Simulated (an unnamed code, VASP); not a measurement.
## SiC: VASP beside the unnamed code

```
Si C
1.0
     3.09192    0.00000    0.00000
     0.00000    5.07428    0.00000
     0.00000    0.00000   16.89260
Si C
2 2
Cartesian
  2.3189 2.9445 8.4885
  0.7730 0.4074 8.4040
  2.3189 4.6669 8.2872
  0.7730 2.1297 8.6054
```

Alike in both runs: functional PBE; k mesh 8 × 5 × 1; occupations fermi-dirac, width 0.02 eV; no spin polarisation.

The unnamed code relaxed the structure, and its values are those at the end. VASP's run is a single point on that final structure, the one shown.

```csv
,VASP,unnamed code
version,VASP 6.6.1,unnamed code
potentials or method,"VASP PAW PBE potentials, release 64 (Si, C)","PAW with the unnamed code's default frozen-core files, scalar-relativistic"
plane-wave cutoff (eV),520,420
valence electrons in the cell,16,16
```

|  | VASP | unnamed code | unnamed code less VASP |
| --- | --- | --- | --- |
| gap on the k mesh at the Fermi level (eV) | 2.79 | 2.80 | +0.009 |
| rms of the force components (eV/Å) | 0.004 | 0.003 | -0.0005 |

The unnamed code's warnings: stress scf threshold loose.

Cost of the runs:

|  | VASP | unnamed code |
| --- | --- | --- |
| wall time | not given | 23 s |
| run on | 1 core | 1 thread |
| processor | Intel Xeon 6975P-C (Granite Rapids) | Intel Xeon 6975P-C (Granite Rapids) |
| launch command | `mpirun -np 1 vasp_std > vasp.out` | `dft run input.yaml --threads 1 --pin off --max-ram 3584MiB --backend cpu --events-out ev --progress --plain --runs-dir out` |

Each run was timed once on a host shared with other jobs, which can slow it. The unnamed code's time covers its whole relaxation, of 6 steps. The unnamed code was a development build. These times show the scale of the cost.
